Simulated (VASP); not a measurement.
# H (Pm-3m) in VASP: a series of runs

The runs below take H through electric field gradients, with PBE.

Everything below comes from runs of VASP 6.6.1. Logs are shortened: lines on timing, memory, paths and dates and some standing lists are left out, and cuts for length are marked.

## Step 1: The cell of the first run

Symmetry: Pm-3m, No. 221, cubic system. The conventional cell has a = 1.457 Å, b = 1.457 Å, c = 1.457 Å, α = 90.00°, β = 90.00°, γ = 90.00°. Within 1.9 Å of H (site symmetry m-3m) lie 6 H at 1.46 Å.

## Step 2: Electric field gradients, PBE

Contents of INCAR:

```
SYSTEM = H
PREC     = Accurate       ! precision mode
ENCUT    = 520            ! plane-wave cutoff, eV
EDIFF    = 1E-8           ! SCF threshold, eV
ISMEAR   = -1             ! smearing method
SIGMA    = 0.08           ! smearing width, eV
LREAL    = .FALSE.        ! projectors in reciprocal space
LASPH    = .TRUE.         ! aspherical terms in the spheres
NELM     = 60             ! most SCF steps
ALGO     = Normal         ! electronic algorithm
ISIF     = 2              ! what is computed and relaxed
LWAVE    = .FALSE.        ! write WAVECAR
LCHARG   = .FALSE.        ! write CHGCAR
GGA      = PE             ! functional
LEFG     = .TRUE.       
NBANDS   = 6              ! bands
```

Contents of KPOINTS:

```
regular mesh
0
G
  16 16 16
  0 0 0
```

Contents of POSCAR:

```
H
1.0
    1.4568668122      0.0000000000      0.0000000000
    0.0000000000      1.4568668122      0.0000000000
    0.0000000000      0.0000000000      1.4568668122
H
1
Direct
    0.0000000000      0.0000000000      0.0000000000
```

Potentials or basis: VASP PAW PBE potentials, release 64 (H).

Run with:

```
cat potpaw_PBE.64/H/POTCAR > POTCAR
mpirun -np 1 vasp_std > vasp.out
```

OUTCAR:

```text
SYSTEM = H
   PREC = Accurate
   ENCUT = 520
   EDIFF = 1E-8
   ISMEAR = -1
   LREAL = .FALSE.
   LASPH = .TRUE.
   NELM = 60
   ISIF = 2
   GGA = PE

 ion  position               nearest neighbor table
   1  0.000  0.000  0.000-

  LATTYP: Found a simple cubic cell.
 ALAT       =     1.4568668122

  Lattice vectors:

 A1 = (   1.4568668122,   0.0000000000,   0.0000000000)
 A2 = (   0.0000000000,   1.4568668122,   0.0000000000)
 A3 = (   0.0000000000,   0.0000000000,   1.4568668122)

Analysis of symmetry for initial positions (statically):
=====================================================================
 Subroutine PRICEL returns:
 Original cell was already a primitive cell.

 Routine SETGRP: Setting up the symmetry group for a
 simple cubic supercell.

 Subroutine GETGRP returns: Found 48 space group operations
 (whereof 48 operations were pure point group operations)
 out of a pool of 48 trial point group operations.

The static configuration has the point symmetry O_h .

Analysis of symmetry for dynamics (positions and initial velocities):
=====================================================================
 Subroutine PRICEL returns:
 Original cell was already a primitive cell.

 Routine SETGRP: Setting up the symmetry group for a
 simple cubic supercell.

 Subroutine GETGRP returns: Found 48 space group operations
 (whereof 48 operations were pure point group operations)
 out of a pool of 48 trial point group operations.

The dynamic configuration has the point symmetry O_h .

 Subroutine INISYM returns: Found 48 space group operations
 (whereof 48 operations are pure point group operations),
 and found     1 'primitive' translations

----------------------------------------------------------------------------------------

                                     Primitive cell

  volume of cell :       3.0921

  direct lattice vectors                    reciprocal lattice vectors
     1.456866812  0.000000000  0.000000000     0.686404544  0.000000000  0.000000000
     0.000000000  1.456866812  0.000000000     0.000000000  0.686404544  0.000000000
     0.000000000  0.000000000  1.456866812     0.000000000  0.000000000  0.686404544

  length of vectors
     1.456866812  1.456866812  1.456866812     0.686404544  0.686404544  0.686404544

  position of ions in fractional coordinates (direct lattice)
     0.000000000  0.000000000  0.000000000

  ion indices of the primitive-cell ions
   primitive index   ion index
                 1           1

----------------------------------------------------------------------------------------

 KPOINTS: regular mesh

Automatic generation of k-mesh.
 Grid dimensions read from file:
 generate k-points for:   16   16   16

 Generating k-lattice:

  Cartesian coordinates                     Fractional coordinates (reciprocal lattice)
     0.042900284  0.000000000  0.000000000     0.062500000  0.000000000  0.000000000
     0.000000000  0.042900284  0.000000000     0.000000000  0.062500000  0.000000000
     0.000000000  0.000000000  0.042900284     0.000000000  0.000000000  0.062500000

  Length of vectors
     0.042900284  0.042900284  0.042900284

  Shift w.r.t. Gamma in fractional coordinates (k-lattice)
     0.000000000  0.000000000  0.000000000

 Subroutine IBZKPT returns following result:
 ===========================================

 Found    165 irreducible k-points:

 Following reciprocal coordinates:
            Coordinates               Weight
  0.000000  0.000000  0.000000      1.000000
  0.062500  0.000000  0.000000      6.000000
  0.125000  0.000000  0.000000      6.000000
  0.187500  0.000000  0.000000      6.000000
  0.250000  0.000000  0.000000      6.000000
  0.312500  0.000000  0.000000      6.000000
[... 16 lines left out ...]
  0.437500  0.125000  0.000000     24.000000
  0.500000  0.125000  0.000000     12.000000
 [... further k-points ...]
   k-points           NKPTS =    165   k-points in BZ     NKDIM =    165   number of bands    NBANDS=      6
   number of dos      NEDOS =    301   number of ions     NIONS =      1
   total plane-waves  NPLWV =   1728
   dimension x,y,z NGX =    12 NGY =   12 NGZ =   12
   dimension x,y,z NGXF=    24 NGYF=   24 NGZF=   24
   ions per type =               1
   NGX,Y,Z   is equivalent  to a cutoff of  13.69, 13.69, 13.69 a.u.
   NGXF,Y,Z  is equivalent  to a cutoff of  27.39, 27.39, 27.39 a.u.
 SYSTEM =  H
   PREC   = accura    normal or accurate (medium, high low for compatibility)
   ISTART =      0    job   : 0-new  1-cont  2-samecut
   ICHARG =      2    charge: 1-file 2-atom 10-const
   ISPIN  =      1    spin polarized calculation?
   LNONCOLLINEAR =      F non collinear calculations
   LSORBIT =      F    spin-orbit coupling
   LASPH  =      T    aspherical Exc in radial PAW
   ENCUT  =  520.0 eV  38.22 Ry    6.18 a.u.   2.71  2.71  2.71*2*pi/ulx,y,z
   NELM   =     60;   NELMIN=  2; NELMDL= -5     # of ELM steps
   EDIFF  = 0.1E-07   stopping-criterion for ELM
   LREAL  =      F    real-space projection
   EDIFFG = 0.1E-06   stopping-criterion for IOM
   NSW    =      0    number of steps for IOM
   IBRION =     -1    ionic relax: 0-MD 1-quasi-New 2-CG
   NFREE  =      0    steps in history (QN), initial steepest desc. (CG)
   ISIF   =      2    stress and relaxation
   ISYM   =      2    0-nonsym 1-usesym 2-fastsym
   POTIM  = 0.5000    time-step for ionic-motion
   TEBEG  =    0.0;   TEEND  =   0.0 temperature during run
   PSTRESS=    0.0 pullay stress
   NELECT =       1.0000    total number of electrons
   NUPDOWN=      -1.0000    fix difference up-down
   EMIN   =  10.00;   EMAX   =-10.00  energy-range for DOS
   EFERMI =   0.00;   METHOD = LEGACY
   ISMEAR =    -1;   SIGMA  =   0.08  broadening in eV -4-tet -1-fermi 0-gaus
   EFERMI_NEDOS =   21; number of points for ismear=-14 and -15
   IALGO  =     38    algorithm
   IMIX   =      4    mixing-type and parameters
     AMIX     =   0.40;   BMIX     =  1.00
     AMIX_MAG =   1.60;   BMIX_MAG =  1.00
  volume/ion in A,a.u.               =       3.09        20.87
  Fermi-wavevector in a.u.,A,eV,Ry     =   1.123712  2.123508 17.180463  1.262728
  Thomas-Fermi vector in A             =   2.260380
   LORBIT       =      0    0 simple, 1 ext, 2 COOP (PROOUT), +10 PAW based schemes
   GGA     = PE    functional components
   LHFCALC =     F    Hartree Fock is set to
   AEXX    =    0.0000 exact exchange contribution
   IVDW    =     0    specifies the selected vdW correction
   LEPSILON=     F    determine dielectric tensor
   LRPA    =     F    only Hartree local field effects (RPA)
 non-spin polarized calculation
  energy-cutoff  :      520.00
  volume of cell :        3.09
 maximum number of plane-waves:        94
 NGX is ok and might be reduce to    12
   NGX =  5   NGY =  5   NGZ =  5

 number of electron       1.0000000 magnetization

 Free energy of the ion-electron system (eV)
  ---------------------------------------------------
  ext. energy  EPLUGINS =         0.00000000
  ---------------------------------------------------
  free energy    TOTEN  =        -2.29393063 eV

  energy without entropy =       -2.29152739  energy(sigma->0) =       -2.29272901

 E-fermi :   2.0690     XC(G=0): -10.8783

 val. band max:        1.9276852187   @ k =   0.4375   0.1875   0.1250
 cond. band min:       2.1514427046   @ k =   0.5000   0.1250   0.1250
 fundamental gap:      0.2237574859
 Fermi energy:         2.0689521076

 k-point     1 :       0.0000    0.0000    0.0000
  band No.  band energies     occupation
      1     -13.4452      2.00000
      2      48.1078      0.00000
      3      59.6076      0.00000
      4      59.6076      0.00000
      5      59.6076      0.00000
      6      61.5907      0.00000

 k-point     2 :       0.0625    0.0000    0.0000
  band No.  band energies     occupation
      1     -13.1786      2.00000
      2      45.9694      0.00000
      3      55.4007      0.00000
      4      59.8820      0.00000
      5      59.8820      0.00000
      6      61.8663      0.00000
[... 181 lines left out ...]
 k-point    23 :       0.4375    0.1250    0.0000
  band No.  band energies     occupation
      1      -0.3880      2.00000
      2      12.1824      0.00000
      3      53.2389      0.00000
      4      65.1778      0.00000
      5      71.1292      0.00000
      6      73.7041      0.00000

 k-point    24 :       0.5000    0.1250    0.0000
  band No.  band energies     occupation
      1       1.1303      1.99998
      2      10.1274      0.00000
      3      54.7473      0.00000
      4      63.3926      0.00000
      5      72.3483      0.00000
      6      75.9336      0.00000

 [... further k-points ...]
[... 5 lines left out ...]
  --------------------------------------------------------------------------------------
  -------------------------------------------------------------------------------------
  Total       -0.0088914     -0.0088914     -0.0088914      0.0000000     -0.0000000      0.0000000
  in kB       -4.6070114     -4.6070114     -4.6070114      0.0000000     -0.0000000      0.0000000
  external PRESSURE =      -4.6070114 kB  Pullay stress =       0.0000000 kB

 VOLUME and BASIS-vectors are now :
 -----------------------------------------------------------------------------
  energy-cutoff  :      520.00
  volume of cell :        3.09
      direct lattice vectors                 reciprocal lattice vectors
     1.456866812  0.000000000  0.000000000     0.686404544  0.000000000  0.000000000
     0.000000000  1.456866812  0.000000000     0.000000000  0.686404544  0.000000000
     0.000000000  0.000000000  1.456866812     0.000000000  0.000000000  0.686404544

 POSITION                                       TOTAL-FORCE (eV/Angst)
 -----------------------------------------------------------------------------------
      0.00000      0.00000      0.00000         0.000000      0.000000      0.000000
 -----------------------------------------------------------------------------------
    total drift:                               -0.000000     -0.000000     -0.000000

  FREE ENERGIE OF THE ION-ELECTRON SYSTEM (eV)
  ---------------------------------------------------
  free  energy   TOTEN  =        -2.2939306262 eV

  energy  without entropy=       -2.2915273943  energy(sigma->0) =       -2.29272901

 Electric field gradients (V/A^2)
---------------------------------------------------------------------
 ion       V_xx      V_yy      V_zz      V_xy      V_xz      V_yz
---------------------------------------------------------------------
   1      -0.000    -0.000    -0.000     0.000    -0.000    -0.000
---------------------------------------------------------------------

 Electric field gradients after diagonalization (V/A^2)
 (convention: |V_zz| > |V_xx| > |V_yy|)
----------------------------------------------------------------------
 ion       V_xx      V_yy      V_zz     asymmetry (V_yy - V_xx)/ V_zz
----------------------------------------------------------------------
   1      -0.000    -0.000    -0.000      -0.022
----------------------------------------------------------------------

           NMR quadrupolar parameters

 Cq : quadrupolar parameter    Cq=e*Q*V_zz/h
 eta: asymmetry parameters     (V_yy - V_xx)/ V_zz
 Q  : nuclear electric quadrupole moment in mb (millibarn)
----------------------------------------------------------------------
 ion       Cq(MHz)       eta       Q (mb)
----------------------------------------------------------------------
   1      -0.000      -0.022       1.000
----------------------------------------------------------------------
```

Wall time 1.5 s (1 thread of Intel Xeon 6975P-C, shared host); peak memory 0.1 GiB.

Results:

| Item | Value |
| --- | --- |
| Free energy | -2.2939 eV |
| Pressure | -0.5 GPa |

Levels at points of the mesh, in eV from the Fermi level:
| k point | band 1 | band 2 |
| --- | --- | --- |
| (0.00, 0.00, 0.00) | -15.51 | 46.04 |
| (0.50, 0.00, 0.00) | -1.96 | 6.96 |
| (0.50, 0.50, 0.00) | 9.96 | 23.08 |
| (0.50, 0.50, 0.50) | 20.08 | 38.71 |

Caveat: without QUAD_EFG the Cq values of the log hold for a quadrupole moment of 1 mb, not for the nuclei.

## Step 3: Electric field gradients, PBE (volume scaled by 0.9405)

Contents of INCAR:

```
  PREC = Accurate
  ENCUT = 520
  EDIFF = 1E-8
  ISMEAR = -1
  SIGMA = 0.08
  LREAL = False
  LASPH = True
  NELM = 60
  ALGO = Normal
  ISIF = 2
  LWAVE = False
  LCHARG = False
  GGA = PE
  LEFG = True
  NBANDS = 6
```

Contents of KPOINTS:

```
Automatic mesh
0
Gamma
  16 16 16
```

Contents of POSCAR:

```
H
1.0
    1.4273794832      0.0000000000      0.0000000000
    0.0000000000      1.4273794832      0.0000000000
    0.0000000000      0.0000000000      1.4273794832
H
1
Direct
    0.0000000000      0.0000000000      0.0000000000
```

Potentials or basis: VASP PAW PBE potentials, release 64 (H).

Run with:

```
cat potpaw_PBE.64/H/POTCAR > POTCAR
mpirun -np 1 vasp_std > vasp.out
```

OUTCAR:

```text
PREC = Accurate
   ENCUT = 520
   EDIFF = 1E-8
   ISMEAR = -1
   LREAL = False
   LASPH = True
   NELM = 60
   ISIF = 2
   GGA = PE

 ion  position               nearest neighbor table
   1  0.000  0.000  0.000-

  LATTYP: Found a simple cubic cell.
 ALAT       =     1.4273794832

  Lattice vectors:

 A1 = (   1.4273794832,   0.0000000000,   0.0000000000)
 A2 = (   0.0000000000,   1.4273794832,   0.0000000000)
 A3 = (   0.0000000000,   0.0000000000,   1.4273794832)

Analysis of symmetry for initial positions (statically):
=====================================================================
 Subroutine PRICEL returns:
 Original cell was already a primitive cell.

 Routine SETGRP: Setting up the symmetry group for a
 simple cubic supercell.

 Subroutine GETGRP returns: Found 48 space group operations
 (whereof 48 operations were pure point group operations)
 out of a pool of 48 trial point group operations.

The static configuration has the point symmetry O_h .

Analysis of symmetry for dynamics (positions and initial velocities):
=====================================================================
 Subroutine PRICEL returns:
 Original cell was already a primitive cell.

 Routine SETGRP: Setting up the symmetry group for a
 simple cubic supercell.

 Subroutine GETGRP returns: Found 48 space group operations
 (whereof 48 operations were pure point group operations)
 out of a pool of 48 trial point group operations.

The dynamic configuration has the point symmetry O_h .

 Subroutine INISYM returns: Found 48 space group operations
[... 140 lines left out ...]

  energy without entropy =       -2.28771102  energy(sigma->0) =       -2.28886473

 E-fermi :   2.5419     XC(G=0): -11.1044

 val. band max:        2.4017129238   @ k =   0.4375   0.1875   0.1250
 cond. band min:       2.6595360968   @ k =   0.3750   0.3125   0.0000
 fundamental gap:      0.2578231730
 Fermi energy:         2.5419203955

 k-point     1 :       0.0000    0.0000    0.0000
  band No.  band energies     occupation
      1     -13.7033      2.00000
      2      50.6532      0.00000
      3      62.3256      0.00000
      4      62.3256      0.00000
      5      62.3256      0.00000
      6      64.3266      0.00000
[... 199 lines left out ...]
 k-point    24 :       0.5000    0.1250    0.0000
  band No.  band energies     occupation
      1       1.6006      1.99998
      2      10.7050      0.00000
      3      57.4348      0.00000
      4      66.1944      0.00000
      5      75.7211      0.00000
      6      79.4173      0.00000

 [... further k-points ...]
[... 5 lines left out ...]
  --------------------------------------------------------------------------------------
  -------------------------------------------------------------------------------------
  Total        0.1159415      0.1159415      0.1159415     -0.0000000     -0.0000000      0.0000000
  in kB       63.8750341     63.8750341     63.8750341     -0.0000000     -0.0000000      0.0000000
  external PRESSURE =      63.8750341 kB  Pullay stress =       0.0000000 kB

 VOLUME and BASIS-vectors are now :
 -----------------------------------------------------------------------------
  energy-cutoff  :      520.00
  volume of cell :        2.91
      direct lattice vectors                 reciprocal lattice vectors
     1.427379483  0.000000000  0.000000000     0.700584541  0.000000000  0.000000000
     0.000000000  1.427379483  0.000000000     0.000000000  0.700584541  0.000000000
     0.000000000  0.000000000  1.427379483     0.000000000  0.000000000  0.700584541

 POSITION                                       TOTAL-FORCE (eV/Angst)
 -----------------------------------------------------------------------------------
      0.00000      0.00000      0.00000         0.000000      0.000000      0.000000
 -----------------------------------------------------------------------------------
    total drift:                               -0.000000     -0.000000     -0.000000

  FREE ENERGIE OF THE ION-ELECTRON SYSTEM (eV)
  ---------------------------------------------------
  free  energy   TOTEN  =        -2.2900184452 eV

  energy  without entropy=       -2.2877110202  energy(sigma->0) =       -2.28886473

 Electric field gradients (V/A^2)
---------------------------------------------------------------------
 ion       V_xx      V_yy      V_zz      V_xy      V_xz      V_yz
---------------------------------------------------------------------
   1      -0.000     0.000     0.000     0.000     0.000     0.000
---------------------------------------------------------------------

 Electric field gradients after diagonalization (V/A^2)
 (convention: |V_zz| > |V_xx| > |V_yy|)
----------------------------------------------------------------------
 ion       V_xx      V_yy      V_zz     asymmetry (V_yy - V_xx)/ V_zz
----------------------------------------------------------------------
   1      -0.000     0.000     0.000       0.521
----------------------------------------------------------------------

           NMR quadrupolar parameters

 Cq : quadrupolar parameter    Cq=e*Q*V_zz/h
 eta: asymmetry parameters     (V_yy - V_xx)/ V_zz
 Q  : nuclear electric quadrupole moment in mb (millibarn)
----------------------------------------------------------------------
 ion       Cq(MHz)       eta       Q (mb)
----------------------------------------------------------------------
   1       0.000       0.521       1.000
----------------------------------------------------------------------
```

OSZICAR:

```text
N       E                     dE             d eps       ncg     rms          rms(c)
DAV:   1    -0.227165005214E+01   -0.22717E+01   -0.17586E+02  2406   0.634E+01
DAV:   2    -0.228921894366E+01   -0.17569E-01   -0.17550E-01  2508   0.258E+00
DAV:   3    -0.228922111829E+01   -0.21746E-05   -0.21746E-05  2316   0.235E-02
DAV:   4    -0.228922111818E+01    0.11318E-09   -0.17008E-10  2550   0.539E-05
DAV:   5    -0.228922111820E+01   -0.29550E-10   -0.17265E-14  2202   0.692E-08    0.484E-01
DAV:   6    -0.228967835663E+01   -0.45724E-03   -0.48862E-05  2352   0.401E-02    0.296E-01
DAV:   7    -0.229001807082E+01   -0.33971E-03   -0.20692E-04  2268   0.743E-02    0.147E-02
DAV:   8    -0.229001856259E+01   -0.49177E-06   -0.68279E-07  2484   0.570E-03    0.596E-03
DAV:   9    -0.229001844372E+01    0.11887E-06   -0.43434E-08  2502   0.156E-03    0.290E-04
DAV:  10    -0.229001844523E+01   -0.15105E-08   -0.43975E-10  1236   0.151E-04
   1 F= -.22900184E+01 E0= -.22888647E+01  d E =-.230743E-02
```

stdout:

```text
POSCAR found type information on POSCAR H
 POSCAR found :  1 types and       1 ions
 scaLAPACK will be used
 LDA part: xc-table for (Slater+PW92), standard interpolation
 POSCAR, INCAR and KPOINTS ok, starting setup
 FFT: planning ... GRIDC
 FFT: planning ... GRID_SOFT
 FFT: planning ... GRID
 WAVECAR not read
 entering main loop
ion   1
```

Wall time 1.4 s (1 thread of Intel Xeon 6975P-C, shared host); peak memory 0.1 GiB.

What came out:

| Property | Result |
| --- | --- |
| Free energy | -2.2900 eV |
| Pressure | 6.4 GPa |

Levels at points of the mesh, in eV from the Fermi level:
| k point | band 1 | band 2 |
| --- | --- | --- |
| (0.00, 0.00, 0.00) | -16.25 | 48.11 |
| (0.50, 0.00, 0.00) | -2.01 | 7.02 |
| (0.50, 0.50, 0.00) | 10.55 | 23.84 |
| (0.50, 0.50, 0.50) | 21.25 | 40.18 |

Caveat: without QUAD_EFG the Cq values of the log hold for a quadrupole moment of 1 mb, not for the nuclei.
